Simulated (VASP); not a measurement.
Write the native input for VASP 6.6.1 that does the following.

- Task: single point
- Functional: LDA
- Potentials or basis: VASP PAW LDA potentials, release 64 (Mn_pv, Ga_d, C)
- Cutoff: 600 eV
- k mesh: 6 × 6 × 6
- Occupations: fermi-dirac, width 0.1 eV
- Spin: collinear spin, ferromagnetic start
- Starting moments: [5.2, 5.2, 5.2, 0.0, 0.0] μB
- Dipole correction: no
- Further INCAR settings: ALGO = Normal; EDIFF = 1e-06; NBANDS = 40

The structure of Mn3GaC lies in POSCAR:

```
Mn3GaC
1.0
    3.8960000000      0.0000000000      0.0000000000
    0.0000000000      3.8960000000      0.0000000000
    0.0000000000      0.0000000000      3.8960000000
Mn Ga C
3 1 1
Direct
    0.0000000000      0.5000000000      0.5000000000
    0.5000000000      0.0000000000      0.5000000000
    0.5000000000      0.5000000000      0.0000000000
    0.0000000000      0.0000000000      0.0000000000
    0.5000000000      0.5000000000      0.5000000000
```

These files were run (other wordings do the same):

INCAR

```
PREC     = Accurate       # precision mode
ENCUT    = 600            # plane-wave cutoff, eV
EDIFF    = 1E-6           # SCF threshold, eV
ISMEAR   = -1             # smearing method
SIGMA    = 0.1            # smearing width, eV
LREAL    = F              # projectors in reciprocal space
LASPH    = T              # aspherical terms in the spheres
NELM     = 200            # most SCF steps
ALGO     = Normal         # electronic algorithm
ISIF     = 2              # what is computed and relaxed
LWAVE    = F              # write WAVECAR
LCHARG   = F              # write CHGCAR
ISPIN    = 2              # spin polarisation
MAGMOM   = 5.2 5.2 5.2 0 0 # initial moments
LORBIT   = 11             # projections on sites
LMAXMIX  = 4              # l up to which the mixer works
NBANDS   = 40             # bands
GGA_COMPAT= F
```

KPOINTS

```
Automatic mesh
0
Gamma
  6 6 6
```

Potentials or basis: VASP PAW LDA potentials, release 64 (Mn_pv, Ga_d, C).

The run is started by

```sh
$ cat potpaw_LDA.64/Mn_pv/POTCAR potpaw_LDA.64/Ga_d/POTCAR potpaw_LDA.64/C/POTCAR > POTCAR
$ mpirun -np 1 vasp_std > vasp.out
```

Results of the run:

```json
{
 "Pressure": "-25.0 GPa",
 "Net moment": "4.27 μB per cell",
 "Site moments": "Mn +1.46; Ga -0.07; C -0.10 μB",
 "Valence electrons inside the program's atomic spheres": "Mn 11.84; Ga 11.62; C 2.45"
}
```

Caveat: the cell stands under tension.

Run time: 72 s on 1 thread of Intel Xeon 8481C, with other jobs on the host, peak memory 0.22 GiB.
